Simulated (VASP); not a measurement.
Write the native input for VASP 6.6.1 that does the following.

* Task: single point
* Functional: LDA
* Potentials or basis: VASP PAW LDA potentials, release 64 (Sb)
* Cutoff: 500 eV
* k mesh: 14 × 14 × 8
* Occupations: fermi-dirac, width 0.05 eV
* Spin: no spin polarisation
* Dipole correction: no
* Further INCAR settings: ALGO = Normal; EDIFF = 1e-06; NBANDS = 12

The structure of Sb lies in POSCAR:

```
Sb
1.0
    3.1667352424      0.0000000000      0.0000000000
   -1.5833676212      2.7424731669      0.0000000000
    0.0000000000      0.0000000000      5.2033119504
Sb
2
Direct
    0.3333333333      0.6666666667      0.2500000000
    0.6666666667      0.3333333333      0.7500000000
```

This isn't the form of Sb at room conditions, which is rhombohedral.

The input as run:

INCAR

```
  PREC = Accurate
  ENCUT = 500
  EDIFF = 1E-6
  ISMEAR = -1
  SIGMA = 0.05
  LREAL = F
  LASPH = T
  NELM = 120
  ALGO = Normal
  ISIF = 2
  LWAVE = F
  LCHARG = F
  GGA = CA
  NBANDS = 12
  GGA_COMPAT = F
```

KPOINTS

```
regular mesh
0
Gamma
  14 14 8
```

Potentials or basis: VASP PAW LDA potentials, release 64 (Sb).

The run is started by

```bash
$ cat potpaw_LDA.64/Sb/POTCAR > POTCAR
$ mpirun -np 1 vasp_std > vasp.out
```

It gave:

```json
{"Pressure": "12.6 GPa", "Band gap on the k mesh": "zero (bands 5 and 6 overlap by 9.11 eV)"}
```

Caveat: the cell stands under pressure; spin-orbit coupling is left out, which moves the levels of the heavy elements.

It took 23 s on 1 thread of Intel(R) Xeon(R) Processor (Emerald Rapids), with other jobs on the host, peak memory 0.18 GiB.
